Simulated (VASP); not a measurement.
C: single point with PBE

C, a slab with vacuum:

```
C
1.0
     5.05104    0.00000    0.00000
     0.00000    2.52552    0.00000
     0.00000    0.00000   20.85035
C
16
Direct
  0.88815 0.00084 0.35897
  0.61504 0.00084 0.35789
  0.51837 0.50082 0.39004
  0.98160 0.50082 0.39172
  0.25381 0.50081 0.42914
  0.74333 0.50081 0.44218
  0.74352 0.00080 0.48251
  0.25391 0.00081 0.47442
  0.49577 0.00080 0.52574
  0.00615 0.00080 0.51765
  0.00635 0.50080 0.55798
  0.49586 0.50080 0.57102
  0.76808 0.50078 0.60844
  0.23130 0.50079 0.61013
  0.13463 0.00077 0.64227
  0.86153 0.00077 0.64119
```

* Program: VASP 6.6.1
* Task: single point
* Functional: PBE
* Potentials or basis: VASP PAW PBE potentials, release 64 (C)
* Cutoff: 520 eV
* k mesh: 6 × 10 × 1
* Occupations: gaussian, width 0.03 eV
* Spin: no spin polarisation

```
Largest force : 0.065 eV/Å
```

Forces in eV/Å, atoms in the order of the input:
```
C    0.054 -0.002 -0.034
C   -0.054 -0.001 -0.037
C   -0.034  0.000  0.003
C    0.033  0.001  0.012
C   -0.003  0.000 -0.011
C    0.002  0.001  0.000
C   -0.008  0.000  0.006
C    0.013  0.000  0.001
C   -0.013  0.000 -0.001
C    0.008  0.000 -0.006
C   -0.002 -0.001  0.000
C    0.003  0.000  0.011
C   -0.033 -0.001 -0.012
C    0.034 -0.001 -0.003
C    0.053  0.001  0.036
C   -0.054  0.001  0.035
```

Wall time 13 min on 1 thread of Oxide Virtual Turin-like Processor, on a shared host, peak memory 0.45 GiB.
